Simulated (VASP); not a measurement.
# Cr (R-3m) in VASP: single point with r2SCAN

Aim: the single point of Cr with r2SCAN.

All numbers are computed with VASP 6.6.1; they aren't measurements. Logs are shortened: lines on timing, memory, paths and dates and some standing lists are left out, and cuts for length are marked.

## 1. The cell of the first run

The structure is trigonal, space group R-3m (No. 166). The conventional cell has a = 3.957 Å, b = 3.957 Å, c = 2.505 Å, α = 90.00°, β = 90.00°, γ = 120.00°. Cr (site symmetry -3m) has 14 Cr at 2.43 to 2.83 Å within 3.2 Å.

## 2. Single point, r2SCAN

File POSCAR:

```
Cr
1.0
    3.9569351800      0.0000000000      0.0000000000
   -1.9784675900      3.4268063870      0.0000000000
    0.0000000000      0.0000000000      2.5053214339
Cr
3
Direct
    0.3333335377      0.0000000000      0.3333333333
    0.0000000000      0.3333335377      0.6666666667
    0.6666664623      0.6666664623      0.0000000000
```

File INCAR.step1:

```
SYSTEM = Cr
ALGO     = Normal         ! electronic algorithm
EDIFF    = 1E-4           ! SCF threshold, eV
ENCUT    = 520            ! plane-wave cutoff, eV
GGA      = PE             ! functional
ISMEAR   = 0              ! smearing method
LASPH    = .TRUE.         ! aspherical terms in the spheres
LCHARG   = .FALSE.        ! write CHGCAR
LREAL    = .FALSE.        ! projectors in reciprocal space
LWAVE    = .TRUE.         ! write WAVECAR
NBANDS   = 25             ! bands
NELM     = 80             ! most SCF steps
PREC     = Accurate       ! precision mode
SIGMA    = 0.1            ! smearing width, eV
```

File INCAR.step2:

```
SYSTEM = Cr
ALGO     = Normal         ! electronic algorithm
EDIFF    = 1E-6           ! SCF threshold, eV
ENCUT    = 520            ! plane-wave cutoff, eV
ISIF     = 2              ! what is computed and relaxed
ISMEAR   = 0              ! smearing method
ISTART   = 1            
LASPH    = .TRUE.         ! aspherical terms in the spheres
LCHARG   = .FALSE.        ! write CHGCAR
LMIXTAU  = .TRUE.       
LREAL    = .FALSE.        ! projectors in reciprocal space
LWAVE    = .FALSE.        ! write WAVECAR
METAGGA  = R2SCAN         ! meta-GGA
NBANDS   = 25             ! bands
NELM     = 80             ! most SCF steps
PREC     = Accurate       ! precision mode
SIGMA    = 0.1            ! smearing width, eV
```

File KPOINTS:

```
k-points
0
G
  6 6 4
  0 0 0
```

Potentials or basis: VASP PAW PBE potentials, release 64 (Cr_pv).

Launch:

```sh
$ cat potpaw_PBE.64/Cr_pv/POTCAR > POTCAR
$ cp INCAR.step1 INCAR
$ mpirun -np 1 vasp_std > vasp.out
$ cp INCAR.step2 INCAR
$ mpirun -np 1 vasp_std > vasp.out
```

OUTCAR:

```text
SYSTEM = Cr
   EDIFF = 1E-6
   ENCUT = 520
   ISIF = 2
   ISMEAR = 0
   ISTART = 1
   LASPH = .TRUE.
   LREAL = .FALSE.
   METAGGA = R2SCAN
   NELM = 80
   PREC = Accurate

 ion  position               nearest neighbor table
   1  0.333  0.000  0.333-   3 2.43   3 2.43   2 2.43   2 2.43   3 2.43   2 2.43   2 2.83   2 2.83
                             3 2.83   3 2.83   2 2.83   3 2.83
   2  0.000  0.333  0.667-   3 2.43   3 2.43   1 2.43   1 2.43   3 2.43   1 2.43   1 2.83   1 2.83
                             3 2.83   3 2.83   1 2.83   3 2.83
   3  0.667  0.667  0.000-   1 2.43   2 2.43   1 2.43   2 2.43   2 2.43   1 2.43   1 2.83   1 2.83
                             2 2.83   2 2.83   2 2.83   1 2.83

  LATTYP: Found a hexagonal cell.
 ALAT       =     3.9569351800
 C/A-ratio  =     0.6331469483

  Lattice vectors:

 A1 = (   3.9569351800,   0.0000000000,   0.0000000000)
 A2 = (  -1.9784675900,   3.4268063870,   0.0000000000)
 A3 = (   0.0000000000,   0.0000000000,   2.5053214339)

Analysis of symmetry for initial positions (statically):
=====================================================================
 Subroutine PRICEL returns following result:

  LATTYP: Found a trigonal (rhomboedric) cell.
 ALAT       =     2.4323902543
 COS(alpha) =    -0.3231885047

  Lattice vectors:

 A1 = (  -1.9784688030,   1.1422694960,   0.8351071448)
 A2 = (  -0.0000012130,  -2.2845368910,   0.8351071448)
 A3 = (   1.9784700160,   1.1422673950,   0.8351071443)

   3 primitive cells build up your supercell.

 Routine SETGRP: Setting up the symmetry group for a
 hexagonal supercell.

 Subroutine GETGRP returns: Found 12 space group operations
 (whereof  2 operations were pure point group operations)
 out of a pool of 24 trial point group operations.

The static configuration has the point symmetry C_2 .
 The point group associated with its full space group is D_3d.

Analysis of symmetry for dynamics (positions and initial velocities):
=====================================================================
 Subroutine PRICEL returns following result:

  LATTYP: Found a trigonal (rhomboedric) cell.
 ALAT       =     2.4323902543
 COS(alpha) =    -0.3231885047

  Lattice vectors:

 A1 = (  -1.9784688030,   1.1422694960,   0.8351071448)
 A2 = (  -0.0000012130,  -2.2845368910,   0.8351071448)
 A3 = (   1.9784700160,   1.1422673950,   0.8351071443)

   3 primitive cells build up your supercell.

 Routine SETGRP: Setting up the symmetry group for a
 hexagonal supercell.

 Subroutine GETGRP returns: Found 12 space group operations
 (whereof  2 operations were pure point group operations)
 out of a pool of 24 trial point group operations.

The dynamic configuration has the point symmetry C_2 .
 The point group associated with its full space group is D_3d.

 Subroutine INISYM returns: Found 12 space group operations
 (whereof  2 operations are pure point group operations),
 and found     3 'primitive' translations

----------------------------------------------------------------------------------------

                                     Primitive cell

  volume of cell :      11.3238

  direct lattice vectors                    reciprocal lattice vectors
    -1.978468803  1.142269496  0.835107145    -0.252720534  0.145908626  0.399150379
    -0.000001213 -2.284536891  0.835107145    -0.000000155 -0.291816985  0.399150379
     1.978470016  1.142267395  0.835107144     0.252720690  0.145908358  0.399150379

  length of vectors
     2.432390254  2.432388281  2.432390254     0.494447187  0.494447346  0.494447187

  position of ions in fractional coordinates (direct lattice)
     0.000000204  0.333333129  0.666666667

  ion indices of the primitive-cell ions
   primitive index   ion index
                 1           1

----------------------------------------------------------------------------------------

 KPOINTS: k-points

Automatic generation of k-mesh.
 Grid dimensions read from file:
 generate k-points for:    6    6    4

 Generating k-lattice:

  Cartesian coordinates                     Fractional coordinates (reciprocal lattice)
     0.042120141  0.024318075  0.000000000     0.166666667 -0.000000000  0.000000000
     0.000000000  0.048636149  0.000000000     0.000000000  0.166666667  0.000000000
     0.000000000  0.000000000  0.099787595     0.000000000  0.000000000  0.250000000

  Length of vectors
     0.048636149  0.048636149  0.099787595

  Shift w.r.t. Gamma in fractional coordinates (k-lattice)
     0.000000000  0.000000000  0.000000000

 Subroutine IBZKPT returns following result:
 ===========================================

 Found     24 irreducible k-points:

 Following reciprocal coordinates:
            Coordinates               Weight
  0.000000  0.000000  0.000000      1.000000
  0.166667  0.000000  0.000000      6.000000
  0.333333  0.000000  0.000000      6.000000
  0.500000  0.000000  0.000000      3.000000
  0.166667  0.166667  0.000000      6.000000
  0.333333  0.166667  0.000000     12.000000
[... 16 lines left out ...]
  0.333333  0.166667  0.500000     12.000000
  0.333333  0.333333  0.500000      2.000000
   k-points           NKPTS =     24   k-points in BZ     NKDIM =     24   number of bands    NBANDS=     25
   number of dos      NEDOS =    301   number of ions     NIONS =      3
   total plane-waves  NPLWV =  18000
   dimension x,y,z NGX =    30 NGY =   30 NGZ =   20
   dimension x,y,z NGXF=    60 NGYF=   60 NGZF=   40
   ions per type =               3
   NGX,Y,Z   is equivalent  to a cutoff of  12.60, 12.60, 13.27 a.u.
   NGXF,Y,Z  is equivalent  to a cutoff of  25.21, 25.21, 26.54 a.u.
 SYSTEM =  Cr
   PREC   = accura    normal or accurate (medium, high low for compatibility)
   ISTART =      1    job   : 0-new  1-cont  2-samecut
   ICHARG =      0    charge: 1-file 2-atom 10-const
   ISPIN  =      1    spin polarized calculation?
   LNONCOLLINEAR =      F non collinear calculations
   LSORBIT =      F    spin-orbit coupling
   LASPH  =      T    aspherical Exc in radial PAW
   ENCUT  =  520.0 eV  38.22 Ry    6.18 a.u.   7.36  7.36  4.66*2*pi/ulx,y,z
   NELM   =     80;   NELMIN=  2; NELMDL=  0     # of ELM steps
   EDIFF  = 0.1E-05   stopping-criterion for ELM
   LREAL  =      F    real-space projection
   EDIFFG = 0.1E-04   stopping-criterion for IOM
   NSW    =      0    number of steps for IOM
   IBRION =     -1    ionic relax: 0-MD 1-quasi-New 2-CG
   NFREE  =      0    steps in history (QN), initial steepest desc. (CG)
   ISIF   =      2    stress and relaxation
   ISYM   =      2    0-nonsym 1-usesym 2-fastsym
   POTIM  = 0.5000    time-step for ionic-motion
   TEBEG  =    0.0;   TEEND  =   0.0 temperature during run
   PSTRESS=    0.0 pullay stress
   NELECT =      36.0000    total number of electrons
   NUPDOWN=      -1.0000    fix difference up-down
   EMIN   =  10.00;   EMAX   =-10.00  energy-range for DOS
   EFERMI =   0.00;   METHOD = LEGACY
   ISMEAR =     0;   SIGMA  =   0.10  broadening in eV -4-tet -1-fermi 0-gaus
   EFERMI_NEDOS =   21; number of points for ismear=-14 and -15
   IALGO  =     38    algorithm
   IMIX   =      4    mixing-type and parameters
     AMIX     =   0.40;   BMIX     =  1.00
     AMIX_MAG =   1.60;   BMIX_MAG =  1.00
  volume/ion in A,a.u.               =      11.32        76.42
  Fermi-wavevector in a.u.,A,eV,Ry     =   1.669059  3.154064 37.902536  2.785758
  Thomas-Fermi vector in A             =   2.754798
   LORBIT       =      0    0 simple, 1 ext, 2 COOP (PROOUT), +10 PAW based schemes
   METAGGA = R2SCAN    functional components
   LHFCALC =     F    Hartree Fock is set to
   AEXX    =    0.0000 exact exchange contribution
   IVDW    =     0    specifies the selected vdW correction
   LEPSILON=     F    determine dielectric tensor
   LRPA    =     F    only Hartree local field effects (RPA)
 non-spin polarized calculation
 Gauss-broadening in eV      SIGMA  =   0.10
  energy-cutoff  :      520.00
  volume of cell :       33.97
 maximum number of plane-waves:       923
 NGX is ok and might be reduce to    30
   NGX = 15   NGY = 15   NGZ =  9

 number of electron      35.9999994 magnetization

 Free energy of the ion-electron system (eV)
  ---------------------------------------------------
  ext. energy  EPLUGINS =         0.00000000
  ---------------------------------------------------
  free energy    TOTEN  =       -44.34520027 eV

  energy without entropy =      -44.33187509  energy(sigma->0) =      -44.33853768

 E-fermi :  11.2093     XC(G=0): -15.1105

 val. band max:       11.1939905565   @ k =  -0.1667   0.5000   0.2500
 cond. band min:      11.2445876328   @ k =   0.3333   0.0000   0.5000
 fundamental gap:      0.0505970763
 Fermi energy:        11.2092726418

 k-point     1 :       0.0000    0.0000    0.0000
  band No.  band energies     occupation
      1     -33.7822      2.00000
      2     -33.7822      2.00000
      3     -33.7822      2.00000
      4     -33.7822      2.00000
      5     -33.2623      2.00000
      6     -33.2623      2.00000
[... 17 lines left out ...]
     24      12.7404      0.00000
     25      12.7404      0.00000

 k-point     2 :       0.1667    0.0000    0.0000
  band No.  band energies     occupation
      1     -33.9554      2.00000
      2     -33.9146      2.00000
      3     -33.5873      2.00000
      4     -33.5806      2.00000
      5     -33.2494      2.00000
      6     -33.2388      2.00000
[... 17 lines left out ...]
     24      13.0069      0.00000
     25      13.0829      0.00000

 k-point     3 :       0.3333    0.0000    0.0000
  band No.  band energies     occupation
      1     -34.0751      2.00000
      2     -33.8864      2.00000
      3     -33.4561      2.00000
      4     -33.4089      2.00000
      5     -33.4017      2.00000
      6     -33.2204      2.00000
[... 17 lines left out ...]
     24      13.0139      0.00000
     25      13.2705      0.00000

 k-point     4 :       0.5000    0.0000    0.0000
  band No.  band energies     occupation
      1     -34.1178      2.00000
      2     -33.6932      2.00000
      3     -33.6932      2.00000
      4     -33.4287      2.00000
      5     -33.2485      2.00000
      6     -33.2485      2.00000
[... 17 lines left out ...]
     24      12.9390      0.00000
     25      13.0969      0.00000
[... 477 lines left out ...]
 k-point    22 :       0.1667    0.1667    0.5000
  band No.  band energies     occupation
      1     -33.9307      2.00000
      2     -33.9307      2.00000
      3     -33.8419      2.00000
      4     -33.6610      2.00000
      5     -33.6277      2.00000
      6     -33.4508      2.00000
[... 17 lines left out ...]
     24      13.7875      0.00000
     25      14.3884      0.00000

 k-point    23 :       0.3333    0.1667    0.5000
  band No.  band energies     occupation
      1     -34.0472      2.00000
      2     -33.9413      2.00000
      3     -33.9047      2.00000
      4     -33.5998      2.00000
      5     -33.5303      2.00000
      6     -33.4156      2.00000
[... 17 lines left out ...]
     24      13.7698      0.00000
     25      14.3885      0.00000

 k-point    24 :       0.3333    0.3333    0.5000
  band No.  band energies     occupation
      1     -34.0038      2.00000
      2     -34.0038      2.00000
      3     -34.0038      2.00000
      4     -33.4658      2.00000
      5     -33.4658      2.00000
      6     -33.4658      2.00000
[... 17 lines left out ...]
     24      14.0106      0.00000
     25      14.4021      0.00000

------------------------ aborting loop because EDIFF is reached ----------------------------------------

  FORCE on cell =-STRESS in cart. coord.  units (eV):
  Direction    XX          YY          ZZ          XY          YZ          ZX
  --------------------------------------------------------------------------------------
  -------------------------------------------------------------------------------------
  Total        0.1518373      0.1518373      0.0829959      0.0000000     -0.0000000     -0.0000000
  in kB        7.1610542      7.1610542      3.9143111      0.0000000     -0.0000000     -0.0000000
  external PRESSURE =       6.0788065 kB  Pullay stress =       0.0000000 kB

 VOLUME and BASIS-vectors are now :
 -----------------------------------------------------------------------------
  energy-cutoff  :      520.00
  volume of cell :       33.97
      direct lattice vectors                 reciprocal lattice vectors
     3.956935180  0.000000000  0.000000000     0.252720844  0.145908448  0.000000000
    -1.978467590  3.426806387  0.000000000     0.000000000  0.291816895  0.000000000
     0.000000000  0.000000000  2.505321434     0.000000000  0.000000000  0.399150379

 POSITION                                       TOTAL-FORCE (eV/Angst)
 -----------------------------------------------------------------------------------
      1.31898      0.00000      0.83511        -0.000000      0.000000     -0.000000
     -0.65949      1.14227      1.67021         0.000000      0.000000      0.000000
      1.31898      2.28454      0.00000         0.000000     -0.000000     -0.000000
 -----------------------------------------------------------------------------------
    total drift:                               -0.000109      0.000188     -0.000003

  FREE ENERGIE OF THE ION-ELECTRON SYSTEM (eV)
  ---------------------------------------------------
  free  energy   TOTEN  =       -44.3452002711 eV

  energy  without entropy=      -44.3318750885  energy(sigma->0) =      -44.33853768
```

It took 46 s on 1 thread of Intel Xeon 6975P-C (Granite Rapids), shared host; peak memory 0.15 GiB.

Results:

- Free energy: -44.3452 eV
- Pressure: 0.6 GPa
- Band gap on the k mesh: zero (band 18 reaches 12.95 eV, above the bottom of band 19 at 10.46 eV)

Stress tensor (GPa, compression positive):
```
0.72 0.00 0.00
0.00 0.72 0.00
0.00 0.00 0.39
```

Caveat: the k points lie up to 0.63 Å⁻¹ apart; the PAW data sets were made with another functional, which shifts forces and pressure a little; the run has no spin polarisation. Spin polarisation is off, so any magnetic state and its effect on volume and gap are missing.
